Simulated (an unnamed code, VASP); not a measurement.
**AlAs in VASP and in the unnamed code**

```
Al As
1.0
     0.00000    2.83040    2.85870
     2.83040    0.00000    2.85870
     2.83040    2.83040    0.00000
Al As
1 1
Direct
  0.00000 0.00000 0.00000
  0.75000 0.75000 0.75000
```

Change from the starting cell: zz strain of +1 %, PAW files.

Alike in both runs: task electric field gradients; functional PBEsol; k mesh 11 × 11 × 11; occupations fermi-dirac, width 0.05 eV; no spin polarisation.

|  | VASP | unnamed code |
| --- | --- | --- |
| version | VASP 6.6.1 | unnamed code |
| potentials or method | VASP PAW PBE potentials, release 64 (Al, As) | PAW with the unnamed code's default frozen-core files, scalar-relativistic |
| plane-wave cutoff (eV) | 400 | 420 |
| valence electrons in the cell | 8 | 18 |

|  | VASP | unnamed code | unnamed code less VASP |
| --- | --- | --- | --- |
| pressure (GPa) | 0.1 | -0.2 | -0.25 |
| traceless stress, the component that is largest in VASP (GPa) | -0.36 | -0.36 | -0.002 |
| size of Vzz on the site where it differs most (V/Å²) | 2.5 | 2.7 | +0.17 |

VASP's potentials were made for PBE, not for PBEsol. VASP's potentials hold 8 valence electrons a cell and the unnamed code's 18, so a difference there can come from the potentials and not from the codes.

Cost of the runs:

|  | VASP | unnamed code |
| --- | --- | --- |
| wall time | not given | 6.3 s |
| run on | 1 core | 1 thread |
| processor | AMD EPYC 7R43 (Zen 3) | Intel Xeon Platinum 8488C (Sapphire Rapids) |
| launch command | `mpirun -np 1 vasp_std > vasp.out` | `dft run input.yaml --threads 1 --pin off --max-ram 3072MiB --backend cpu --events-out ev --progress --plain --runs-dir out` |

Each time is that of a single run on a shared host, so it is rough. A time includes anything else that the run computed. The unnamed code was a development build. These times show the scale of the cost.
